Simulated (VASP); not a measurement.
Al3Si2I:

```xyz
6
Lattice="4.6123 0.0000 0.0000 0.0000 4.6123 0.0000 0.0000 0.0000 6.5683" Properties=species:S:1:pos:R:3 pbc="T T T"
Al    2.3062    2.3062    0.0000
Al    0.0000    0.0000    0.0000
Al    2.3062    2.3062    3.2841
Si    0.0000    2.3062    1.7597
Si    2.3062    0.0000    4.8086
I     0.0000    0.0000    3.2841
```

The cell was generated, and may not be a known phase.

```yaml
Program: VASP 6.6.1
Task: relaxation of cell and atoms
Functional: PBE
Potentials_or_basis: VASP PAW PBE potentials, release 64 (Al, Si, I)
Cutoff: 500 eV
k_mesh: 3 × 3 × 2
Occupations: gaussian, width 0.15 eV
Spin: no spin polarisation
```

At the start: pressure -1.0 GPa; volume 23.29 Å³/atom.

Task: How do energy, volume and symmetry change on relaxing?

Result: Over 8 steps the energy falls by 239.6 meV/atom and the volume is 22.31 Å³/atom (-4.2 %); space group P-4m2 (No. 115, to 0.1 Å) before and after.

Step by step:
```
step  energy change (eV)  largest force (eV/Å)  pressure (GPa)  volume (Å³)
   1              0.0000                2.1972           -1.02       139.73
   2             -0.4881                2.1002           -1.60       136.76
   3             -1.3649                0.3714            1.06       128.09
   4             -1.3741                0.1229            2.06       126.90
   5             -1.4259                0.2136           -0.64       134.68
   6             -1.4267                0.2123           -0.38       133.79
   7             -1.4349                0.1065           -0.21       133.82
   8             -1.4378                0.0150           -0.04       133.85
```

Final structure:
```xyz
6
Lattice="4.5645 0.0000 0.0000 0.0000 4.5645 0.0000 0.0000 0.0000 6.4246" Properties=species:S:1:pos:R:3 pbc="T T T"
Al    2.2822    2.2822    0.0000
Al    0.0000    4.5645    0.0000
Al    2.2822    2.2822    3.2123
Si    0.0000    2.2822    1.1712
Si    2.2822    0.0000    5.2534
I     0.0000    0.0000    3.2123
```

Caveat: the k points lie up to 0.49 Å⁻¹ apart in the final cell, too coarse for converged energies and pressures of a metal.

Cost: the PBE cell relaxation behind this (6 atoms in its input) needed 2 min of wall time on one MPI rank of Intel Xeon 8481C. Launch command: `mpirun -np 1 vasp_std > vasp.out`. The host was shared with other jobs, which can slow a run.
